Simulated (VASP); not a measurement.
Set up this calculation in VASP 6.6.1, as the native input.

* Task: relaxation of cell and atoms
* Functional: PBE
* Potentials or basis: VASP PAW PBE potentials, release 64 (W_sv)
* Cutoff: 500 eV
* k mesh: 18 × 18 × 18
* Occupations: methfessel-paxton, width 0.2 eV
* Spin: no spin polarisation
* Dipole correction: no
* Further INCAR settings: ALGO = Normal; EDIFF = 1e-07; IBRION = 2; EDIFFG = -0.002; NSW = 100; ISIF = 3

The structure of W lies in POSCAR:

```
W
1.0
   -1.5823450000      1.5823450000      1.5823450000
    1.5823450000     -1.5823450000      1.5823450000
    1.5823450000      1.5823450000     -1.5823450000
W
1
Direct
    0.0000000000      0.0000000000      0.0000000000
```

The input as run:

INCAR

```
PREC = Accurate ; ENCUT = 500
EDIFF = 1E-7 ; ISMEAR = 1
SIGMA = 0.2 ; LREAL = F
LASPH = T ; NELM = 120
ALGO = Normal ; ISIF = 3
LWAVE = F ; LCHARG = F
GGA = PE ; IBRION = 2
NSW = 100 ; EDIFFG = -0.002
GGA_COMPAT = F ; NELMIN = 4
```

KPOINTS

```
Automatic mesh
0
Gamma
  18 18 18
```

Potentials or basis: VASP PAW PBE potentials, release 64 (W_sv).

The run is started by

```bash
$ cat potpaw_PBE.64/W_sv/POTCAR > POTCAR
$ mpirun -np 1 vasp_std > vasp.out
```

It gave:

```json
{
 "Relaxed volume": "16.16 Å³/atom",
 "Relaxed cell": "a = 2.759 Å, b = 2.759 Å, c = 2.759 Å, α = 109.47°, β = 109.47°, γ = 109.47°",
 "Space group after relaxing (to 0.1 Å)": "Im-3m (No. 229)",
 "Energy gained by relaxing": "5.9 meV/atom",
 "Ionic steps": "4",
 "Pressure after relaxing": "0.0 GPa",
 "Band gap on the k mesh": "zero (bands 7 and 8 overlap by 6.23 eV)"
}
```

Caveat: spin-orbit coupling is left out, which moves the levels of the heavy elements.

Wall time 75 s on 1 thread of Intel Xeon 8481C, with other jobs on the host, peak memory 0.16 GiB.
